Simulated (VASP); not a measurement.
Write the native input for VASP 6.6.1 that does the following.

```yaml
Task: relaxation of cell and atoms
Functional: PBE
Potentials_or_basis: VASP PAW PBE potentials, release 64 (Te, Pd, Se, O)
Cutoff: 600 eV
k_mesh: 8 × 8 × 8
Occupations: gaussian, width 0.1 eV
Spin: no spin polarisation
Dipole_correction: no
Further_INCAR_settings: ALGO = Normal; EDIFF = 1e-07; IBRION = 2; EDIFFG = -0.01; NSW = 100; ISIF = 3
```

The structure of TePdSe2O lies in POSCAR:

```
TePdSe2O
1.0
    4.6734250300      0.0000000000      0.0000000000
    0.0000000000      4.6734250300      0.0000000000
    0.0000000000      0.0000000000      4.6534757900
Te Pd Se O
1 1 2 1
Direct
    0.0000000000      0.0000000000      0.0000000000
    0.5000000000      0.5000000000      0.5000000000
    0.0000000000      0.5000000000      0.5000000000
    0.5000000000      0.0000000000      0.5000000000
    0.5000000000      0.5000000000      0.0000000000
```

The cell was generated, and may not be a known phase.

These files were run (other wordings do the same):

INCAR

```
SYSTEM = TePdSe2O
PREC = Accurate
ENCUT = 600
EDIFF = 1E-7
ISMEAR = 0
SIGMA = 0.1
LREAL = .False.
LASPH = .True.
NELM = 100
ALGO = Normal
ISIF = 3
LWAVE = .False.
LCHARG = .False.
GGA = PE
IBRION = 2
NSW = 100
EDIFFG = -0.01
```

KPOINTS

```
Automatic mesh
0
Gamma
  8 8 8
  0 0 0
```

Potentials or basis: VASP PAW PBE potentials, release 64 (Te, Pd, Se, O).

The run is started by

```bash
$ cat potpaw_PBE.64/Te/POTCAR potpaw_PBE.64/Pd/POTCAR potpaw_PBE.64/Se/POTCAR potpaw_PBE.64/O/POTCAR > POTCAR
$ mpirun -np 1 vasp_std > vasp.out
```

Results of the run:

The relaxed volume is 20.02 Å³/atom and the relaxed cell is a = 5.116 Å, b = 5.116 Å, c = 3.825 Å, α = 90.00°, β = 90.00°, γ = 90.00°. The space group after relaxing (to 0.1 Å) is P4/mmm (No. 123), the energy gained by relaxing is 342.5 meV/atom and the ionic steps are 9. The pressure after relaxing is 0.0 GPa. The band gap on the k mesh is zero (bands 17 and 18 overlap by 3.18 eV).

Caveat: the highest band is partly filled, so the run has too few bands; a cell axis changed by over 15 % at a fixed basis, so the end point is rough; spin-orbit coupling is left out, which moves the levels of the heavy elements.

Run time: 11 min on 1 thread of Intel(R) Xeon(R) 6975P-C (Granite Rapids), on a shared host, peak memory 0.43 GiB.
